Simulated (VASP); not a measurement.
# MgSe (Imm2) in VASP: G0W0 quasiparticle levels with PBEsol

Aim: the G0W0 quasiparticle levels of MgSe with PBEsol.

Program: VASP 6.6.1. These are calculated values, not measurements. Logs are shortened: lines on timing, memory, paths and dates and some standing lists are left out, and cuts for length are marked.

## 1. The cell of the first run

It takes space group Imm2 (No. 44, orthorhombic). The conventional cell has a = 4.156 Å, b = 4.240 Å, c = 5.878 Å, α = 90.00°, β = 90.00°, γ = 90.00°. Within 3.4 Å of Mg (site symmetry mm2) lie 4 Se at 2.56 to 2.57 Å. Se (site symmetry mm2) has 4 Mg at 2.56 to 2.57 Å within 3.4 Å.

## 2. G0W0 quasiparticle levels, PBEsol

POSCAR

```
MgSe
1.0
    0.0296760116      2.9685219991      2.9388459875
    2.9685219991      0.0296760116      2.9388459875
    2.9981980107      2.9981980107      0.0000000000
Mg Se
1 1
Direct
    0.0020304890      0.0020304890     -0.0020304890
    0.2479695110      0.2479695110      0.2520304890
```

INCAR.step1

```
ALGO = Normal
EDIFF = 1E-8
ENCUT = 500
GGA = PS
ISMEAR = 0
LASPH = T
LCHARG = F
LREAL = F
LWAVE = T
NELM = 80
PREC = Accurate
SIGMA = 0.01
```

INCAR.step2

```
ALGO = Exact
EDIFF = 1E-8
ENCUT = 500
GGA = PS
ISMEAR = 0
ISTART = 1
LASPH = T
LCHARG = F
LOPTICS = T
LREAL = F
LWAVE = T
NBANDS = 287
NELM = 1
PREC = Accurate
SIGMA = 0.01
```

INCAR.step3

```
ALGO = EVGW0
EDIFF = 1E-8
ENCUT = 500
ENCUTGW = 180.0
GGA = PS
ISMEAR = 0
ISTART = 1
LASPH = T
LCHARG = F
LREAL = F
LWAVE = F
NBANDS = 287
NBANDSGW = 12
NELMGW = 1
NOMEGA = 96
OMEGAMAX = 20
PREC = Accurate
PRECFOCK = Fast
SIGMA = 0.01
```

KPOINTS

```
k-points
0
Gamma
  4 4 4
```

Potentials or basis: VASP PAW PBE potentials, release 64 (Mg_GW, Se_GW).

Command:

```console
cat potpaw_PBE.64/Mg_GW/POTCAR potpaw_PBE.64/Se_GW/POTCAR > POTCAR
cp INCAR.step1 INCAR
mpirun -np 1 vasp_std > vasp.out
cp INCAR.step2 INCAR
mpirun -np 1 vasp_std > vasp.out
cp INCAR.step3 INCAR
mpirun -np 1 vasp_std > vasp.out
```

OUTCAR:

```text
EDIFF = 1E-8
   ENCUT = 500
   ENCUTGW = 180.0
   GGA = PS
   ISMEAR = 0
   ISTART = 1
   LASPH = T
   LREAL = F
   NELMGW = 1
   PREC = Accurate
   PRECFOCK = Fast

 ion  position               nearest neighbor table
   1  0.002  0.002  0.998-   2 2.56   2 2.56   2 2.57   2 2.57
   2  0.248  0.248  0.252-   1 2.56   1 2.56   1 2.57   1 2.57

  LATTYP: Found a body centered orthorhombic cell.
 ALAT       =     4.1561558532
 B/A-ratio  =     1.0201956902
 C/A-ratio  =     1.4142135624

  Lattice vectors:

 A1 = (   2.9685219991,   0.0296760116,  -2.9388459875)
 A2 = (  -2.9685219991,  -0.0296760116,  -2.9388459875)
 A3 = (   0.0296760116,   2.9685219991,   2.9388459875)

Analysis of symmetry for initial positions (statically):
=====================================================================
 Subroutine PRICEL returns:
 Original cell was already a primitive cell.

 Routine SETGRP: Setting up the symmetry group for a
 body centered orthorhombic supercell.

 Subroutine GETGRP returns: Found  4 space group operations
 (whereof  4 operations were pure point group operations)
 out of a pool of  8 trial point group operations.

The static configuration has the point symmetry C_2v.

Analysis of symmetry for dynamics (positions and initial velocities):
=====================================================================
 Subroutine PRICEL returns:
 Original cell was already a primitive cell.

 Routine SETGRP: Setting up the symmetry group for a
 body centered orthorhombic supercell.

 Subroutine GETGRP returns: Found  4 space group operations
 (whereof  4 operations were pure point group operations)
 out of a pool of  8 trial point group operations.

The dynamic configuration has the point symmetry C_2v.

 Subroutine INISYM returns: Found  4 space group operations
 (whereof  4 operations are pure point group operations),
 and found     1 'primitive' translations

----------------------------------------------------------------------------------------

                                     Primitive cell

  volume of cell :      51.7898

  direct lattice vectors                    reciprocal lattice vectors
     0.029676012  2.968521999  2.938845988    -0.170134809  0.170134809  0.170134809
     2.968521999  0.029676012  2.938845988     0.170134809 -0.170134809  0.170134809
     2.998198011  2.998198011  0.000000000     0.166766837  0.166766837 -0.170134809

  length of vectors
     4.177298082  4.177298082  4.240092289     0.294682133  0.294682133  0.290806137

  position of ions in fractional coordinates (direct lattice)
     0.002030489  0.002030489  0.997969511
     0.247969511  0.247969511  0.252030489

  ion indices of the primitive-cell ions
   primitive index   ion index
                 1           1
                 2           2

----------------------------------------------------------------------------------------

 KPOINTS: k-points

Automatic generation of k-mesh.
 Grid dimensions read from file:
 generate k-points for:    4    4    4

 Generating k-lattice:

  Cartesian coordinates                     Fractional coordinates (reciprocal lattice)
    -0.042533702  0.042533702  0.042533702     0.250000000  0.000000000  0.000000000
     0.042533702 -0.042533702  0.042533702     0.000000000  0.250000000  0.000000000
     0.041691709  0.041691709 -0.042533702     0.000000000  0.000000000  0.250000000

  Length of vectors
     0.073670533  0.073670533  0.072701534

  Shift w.r.t. Gamma in fractional coordinates (k-lattice)
     0.000000000  0.000000000  0.000000000

 Subroutine IBZKPT returns following result:
 ===========================================

 Found     18 irreducible k-points:

 Following reciprocal coordinates:
            Coordinates               Weight
  0.000000  0.000000  0.000000      1.000000
  0.250000 -0.000000  0.000000      4.000000
  0.500000 -0.000000  0.000000      2.000000
  0.250000  0.250000  0.000000      2.000000
  0.500000  0.250000  0.000000      4.000000
 -0.250000  0.250000  0.000000      2.000000
[... 10 lines left out ...]
  0.250000  0.250000  0.500000      2.000000
 -0.250000  0.250000  0.500000      2.000000
   k-points           NKPTS =     18   k-points in BZ     NKDIM =     64   number of bands    NBANDS=    287
   number of dos      NEDOS =    301   number of ions     NIONS =      2
   total plane-waves  NPLWV =  28800
   dimension x,y,z NGX =    30 NGY =   30 NGZ =   32
   dimension x,y,z NGXF=    60 NGYF=   60 NGZF=   64
   ions per type =               1   1
   NGX,Y,Z   is equivalent  to a cutoff of  11.94, 11.94, 12.55 a.u.
   NGXF,Y,Z  is equivalent  to a cutoff of  23.88, 23.88, 25.09 a.u.
 SYSTEM =  unknown system
   PREC   = accura    normal or accurate (medium, high low for compatibility)
   ISTART =      1    job   : 0-new  1-cont  2-samecut
   ICHARG =      0    charge: 1-file 2-atom 10-const
   ISPIN  =      1    spin polarized calculation?
   LNONCOLLINEAR =      F non collinear calculations
   LSORBIT =      F    spin-orbit coupling
   LASPH  =      T    aspherical Exc in radial PAW
   ENCUT  =  500.0 eV  36.75 Ry    6.06 a.u.   7.62  7.62  7.73*2*pi/ulx,y,z
   NELM   =     60;   NELMIN=  2; NELMDL=  0     # of ELM steps
   EDIFF  = 0.1E-07   stopping-criterion for ELM
   LREAL  =      F    real-space projection
   EDIFFG = 0.1E-06   stopping-criterion for IOM
   NSW    =      0    number of steps for IOM
   IBRION =     -1    ionic relax: 0-MD 1-quasi-New 2-CG
   NFREE  =      0    steps in history (QN), initial steepest desc. (CG)
   ISIF   =      0    stress and relaxation
   ISYM   =      3    0-nonsym 1-usesym 2-fastsym
   POTIM  = 0.5000    time-step for ionic-motion
   TEBEG  =    0.0;   TEEND  =   0.0 temperature during run
   PSTRESS=    0.0 pullay stress
   NELECT =       8.0000    total number of electrons
   NUPDOWN=      -1.0000    fix difference up-down
   EMIN   =  10.00;   EMAX   =-10.00  energy-range for DOS
   EFERMI =   0.00;   METHOD = LEGACY
   ISMEAR =     0;   SIGMA  =   0.01  broadening in eV -4-tet -1-fermi 0-gaus
   EFERMI_NEDOS =   21; number of points for ismear=-14 and -15
   IALGO  =     38    algorithm
   IMIX   =      4    mixing-type and parameters
     AMIX     =   0.40;   BMIX     =  1.00
     AMIX_MAG =   1.60;   BMIX_MAG =  1.00
  volume/ion in A,a.u.               =      25.89       174.75
  Fermi-wavevector in a.u.,A,eV,Ry     =   0.878396  1.659927 10.497968  0.771579
  Thomas-Fermi vector in A             =   1.998476
   LORBIT       =      0    0 simple, 1 ext, 2 COOP (PROOUT), +10 PAW based schemes
   GGA     = PS    functional components
   LHFCALC =     T    Hartree Fock is set to
   PRECFOCK=fast      Normal, Fast or Accurate (Low or Medium for compatibility)
   ENCUT4O =  -1.0   cutoff for four orbital integrals eV
   NKREDX  =     1    reduce k-point grid by
   NKREDY  =     1    reduce k-point grid by
   NKREDZ  =     1    reduce k-point grid by
   AEXX    =    1.0000 exact exchange contribution
   HFSCREEN=    0.0000 screening length (either q_TF or 0.3 A-1)
   HFSCREENC=   0.0000 screening length for correlation (either q_TF or 0.3 A-1)
   ENCUTFOCK=  -1.0 apply spherical cutoff to Coloumb kernel
   IVDW    =     0    specifies the selected vdW correction
   LEPSILON=     F    determine dielectric tensor
   LRPA    =     F    only Hartree local field effects (RPA)
   LRPAFORCE           =     F    calculate RPA forces
   ENCUTGW             = 180.0    cutoff for response function in eV
   ENCUTGWSOFT         = 144.0    soft cutoff for Coulomb kernel in GW response function in eV
   ENCUTLF             =  -1.0    cutoff for local field effects
   NELMGW              =     1    number of iterations in solving QP/BSE equation
   NELMHF              =     1    number of iterations in the inner HF iteration
   NKREDLFX            =     1    NKREDLFY  =   1   NKREDLFZ  =   1
 non-spin polarized calculation
 Gauss-broadening in eV      SIGMA  =   0.01
  energy-cutoff  :      500.00
  volume of cell :       51.79
 maximum number of plane-waves:      1328
  NGX = 18; NGY = 18; NGZ = 18
   NGX = 15   NGY = 15   NGZ = 15
 maximum number of plane-waves:       294

 QP shifts <psi_nk| G(iteration)W_0 |psi_nk>: iteration 1
 for sc-GW calculations column KS-energies equals QP-energies in previous step
 and V_xc(KS)=  KS-energies - (<T + V_ion + V_H > + <T+V_H+V_ion>^1  + <V_x>^1)

 k-point   1 :       0.0000    0.0000    0.0000
  band No.  KS-energies  QP-energies   sigma(KS)   V_xc(KS)     V^pw_x(r,r')   Z            occupation Imag(sigma)

      1     -10.9861     -11.9001     -13.6328     -12.3069     -19.7007       0.6894       2.0000       1.2365
      2       0.6166      -0.5127     -13.3479     -11.8706     -14.7215       0.7645       2.0000       0.0358
      3       0.7026      -0.4241     -13.3721     -11.8971     -14.7418       0.7639       2.0000       0.0352
      4       0.7401      -0.3854     -13.4006     -11.9264     -14.7671       0.7635       2.0000       0.0345
      5       3.2303       3.7390      -7.5799      -8.2219      -4.2022       0.7925       0.0000      -0.0548
      6       7.6433       8.1998      -7.5211      -8.2426      -3.5019       0.7714       0.0000      -0.0772
      7       7.7752       8.3350      -7.5216      -8.2484      -3.4763       0.7702       0.0000      -0.0789
      8       7.8901       8.4528      -7.5490      -8.2804      -3.4845       0.7694       0.0000      -0.0794
      9      10.8790      11.4038      -7.9096      -8.6049      -3.3957       0.7548       0.0000      -0.1397
     10      11.0426      11.5658      -7.9251      -8.6182      -3.3821       0.7549       0.0000      -0.1457
     11      12.3069      12.6461      -6.4533      -6.9074      -1.5484       0.7469       0.0000      -0.2568
     12      13.0347      13.2339      -6.6408      -6.9052      -1.5837       0.7533       0.0000      -0.4084

 k-point   2 :       0.2500   -0.0000    0.0000
  band No.  KS-energies  QP-energies   sigma(KS)   V_xc(KS)     V^pw_x(r,r')   Z            occupation Imag(sigma)

      1     -10.7088     -11.5541     -13.7468     -12.5236     -19.7825       0.6911       2.0000       1.2001
      2      -1.3238      -2.4540     -11.8836     -10.3563     -13.7085       0.7400       2.0000       0.0572
      3       0.4075      -0.7304     -13.2205     -11.7249     -14.6452       0.7608       2.0000       0.0369
      4       0.5076      -0.6286     -13.2570     -11.7636     -14.6756       0.7608       2.0000       0.0363
      5       4.7747       5.2912      -7.8523      -8.5095      -4.2840       0.7859       0.0000      -0.0589
      6       7.8558       8.3531      -8.1149      -8.7678      -3.9796       0.7618       0.0000      -0.0873
      7       7.8954       8.4244      -7.4538      -8.1424      -3.3753       0.7682       0.0000      -0.0823
      8       8.0739       8.6070      -7.4695      -8.1653      -3.3511       0.7662       0.0000      -0.0854
      9      10.2700      10.7309      -7.5647      -8.1744      -3.0829       0.7561       0.0000      -0.1417
     10      10.4418      10.9011      -7.5914      -8.1998      -3.0880       0.7550       0.0000      -0.1471
     11      11.4032      11.6253      -6.3144      -6.6101      -1.5482       0.7510       0.0000      -0.2580
     12      15.3052      15.7188      -7.1049      -7.6549      -1.7778       0.7520       0.0000      -0.5275
[... 228 lines left out ...]
      1     -10.4297     -11.2009     -13.9122     -12.7766     -19.8936       0.6791       2.0000       1.1315
      2      -1.9320      -3.0910     -11.6456     -10.0610     -13.7077       0.7314       2.0000       0.0695
      3      -0.8424      -2.0122     -12.2313     -10.6630     -13.9775       0.7460       2.0000       0.0509
      4       0.3228      -0.8238     -13.1443     -11.6321     -14.6106       0.7582       2.0000       0.0375
      5       6.1996       6.7325      -7.3115      -7.9934      -3.4978       0.7813       0.0000      -0.0680
      6       6.9647       7.3877      -8.0683      -8.6202      -4.0547       0.7665       0.0000      -0.0806
      7       8.1083       8.6382      -8.2951      -8.9883      -4.2073       0.7645       0.0000      -0.0842
      8       8.6745       9.1574      -7.4065      -8.0441      -3.1213       0.7574       0.0000      -0.1030
      9      10.0019      10.4948      -7.6513      -8.3021      -3.2329       0.7574       0.0000      -0.1245
     10      12.2944      12.7120      -7.5394      -8.1093      -2.3509       0.7329       0.0000      -0.3118
     11      13.8416      14.2583      -7.8790      -8.4375      -2.6483       0.7460       0.0000      -0.4216
     12      14.9144      15.2786      -7.9802      -8.4561      -2.7252       0.7651       0.0000      -0.5238

 k-point  18 :      -0.2500    0.2500    0.5000
  band No.  KS-energies  QP-energies   sigma(KS)   V_xc(KS)     V^pw_x(r,r')   Z            occupation Imag(sigma)

      1     -10.2090     -10.9296     -14.0584     -12.9852     -19.9888       0.6715       2.0000       1.0685
      2      -1.8505      -3.0107     -11.8573     -10.2685     -13.9575       0.7302       2.0000       0.0699
      3      -1.2658      -2.4705     -12.0447     -10.4209     -13.9309       0.7419       2.0000       0.0573
      4      -0.7698      -1.9332     -12.0702     -10.5200     -13.7518       0.7505       2.0000       0.0482
      5       5.8030       6.1414      -7.5834      -8.0175      -3.9246       0.7796       0.0000      -0.0661
      6       7.9029       8.5617      -8.6815      -9.5499      -4.5111       0.7586       0.0000      -0.0853
      7       8.2381       8.7468      -7.1904      -7.8592      -2.8747       0.7605       0.0000      -0.0999
      8       8.3385       8.7595      -7.7049      -8.2512      -3.6801       0.7708       0.0000      -0.0822
      9      12.1106      12.5228      -7.9787      -8.5545      -2.6186       0.7160       0.0000      -0.3231
     10      13.4588      13.7656      -7.8927      -8.3100      -2.5593       0.7354       0.0000      -0.4184
     11      14.0526      14.6165      -9.0456      -9.8023      -3.7526       0.7452       0.0000      -0.3908
     12      14.9368      15.5252      -8.6862      -9.4509      -3.3357       0.7694       0.0000      -0.5135
```

Wall time 8.8 min (1 thread of AMD EPYC 9R45 (Zen 5), shared host); peak memory 0.85 GiB.

What came out:

```yaml
Quasiparticle_gap: 4.12 eV
Least_direct_quasiparticle_gap: 4.12 eV
Band_gap_of_the_starting_levels_on_the_mesh: 2.49 eV
Least_direct_gap_of_the_starting_levels_on_the_mesh: 2.49 eV
```

Caveat: the k points lie up to 0.46 Å⁻¹ apart; bands, screening cutoff and mesh are small and nothing is extrapolated, so the quasiparticle values aren't converged.
